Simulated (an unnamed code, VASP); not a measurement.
## Two plane-wave programs on H

The input INCAR:

```
PREC = Accurate ; ENCUT = 1230
EDIFF = 1E-7 ; ISMEAR = -1
SIGMA = 0.05 ; LREAL = F
LASPH = T ; NELM = 120
ALGO = Normal ; ISIF = 3
LWAVE = F ; LCHARG = F
GGA = RP ; IBRION = 2
NSW = 60 ; EDIFFG = -0.01
GGA_COMPAT = F ; NELMIN = 4
```

Contents of KPOINTS:

```
regular mesh
0
Gamma
  11 11 11
```

Contents of POSCAR:

```
H
1.0
   -1.6915344700      1.6915344700      2.0584739900
    1.6915344700     -1.6915344700      2.0584739900
    1.6915344700      1.6915344700     -2.0584739900
H
2
Direct
    0.0901377100      0.0901377100      0.0000000000
    0.9098622900      0.9098622900      0.0000000000
```

The input input.yaml:

```yaml
crystal:
  lattice:
    - [-1.69153447, 1.69153447, 2.05847399]
    - [1.69153447, -1.69153447, 2.05847399]
    - [1.69153447, 1.69153447, -2.05847399]
  atoms:
    - { symbol: H, position: [0.09013771, 0.09013771, 0.0] }
    - { symbol: H, position: [0.90986229, 0.90986229, 0.0] }
hamiltonian:
  xc: rpbe
  pseudopotentials: { kind: paw }
kpoints:
  mp_grid: { grid: [11, 11, 11] }
scf:
  occupations: { method: fermi_dirac, width: 0.05 }
output:
  forces: true
  stress: true
  eigenvalues: true
  write_density: true
  write_potential: true
  elf: true
  volumetric_format: npy
relax:
  f_tol: 0.01
  max_steps: 40
  cell: { stress_tol: 0.05 }
```

Alike in both runs: task relaxation of cell and atoms; functional RPBE; k mesh 11 × 11 × 11; occupations fermi-dirac, width 0.05 eV; no spin polarisation.

|  | VASP | unnamed code |
| --- | --- | --- |
| version | VASP 6.6.1 | unnamed code |
| potentials or method | VASP PAW PBE potentials, release 64 (H_h) | unnamed-code PAW |
| plane-wave cutoff (eV) | 1230 | 420 |
| valence electrons in the cell | 2 | 2 |

|  | VASP | unnamed code | unnamed code less VASP |
| --- | --- | --- | --- |
| gap on the k mesh at the Fermi level, each at its own relaxed structure (eV) | 9.53 | 9.54 | +0.010 |
| relaxed volume (Å³/atom) | 18.36 | 19.05 | +0.686 |
| relaxed length of the cell vector where the two differ most in proportion (Å) | 3.656 | 3.705 | +0.0482 |

VASP's potentials were made for PBE, not for RPBE.

Noted on VASP's run: the volume moved by over 15 %. Noted on the unnamed code's run: the potentials were made for another functional, which shifts forces and pressure; the volume moved by over 15 %; odd divisions of the mesh miss points on the zone boundary, where band edges often lie, so the gap on the mesh can be too wide; the plane-wave basis is chosen anew once the cell has moved, so the energies of steps on either side of that aren't comparable.

Run times:

|  | VASP | unnamed code |
| --- | --- | --- |
| wall time | not given | 9.3 s |
| run on | 1 core | 2 threads |
| processor | Intel Xeon Platinum 8259CL (Skylake/Cascade Lake) | Arm Neoverse V2 |
| launch command | `mpirun -np 1 vasp_std > vasp.out` | `dft run input.yaml --threads 2 --pin off --max-ram 5632MiB --backend cpu --events-out ev --progress --plain --runs-dir out` |

Each run was timed once on a host shared with other jobs, which can slow it. The unnamed code's time covers its whole relaxation, of 14 steps. The unnamed code was a development build. These times show the scale of the cost.
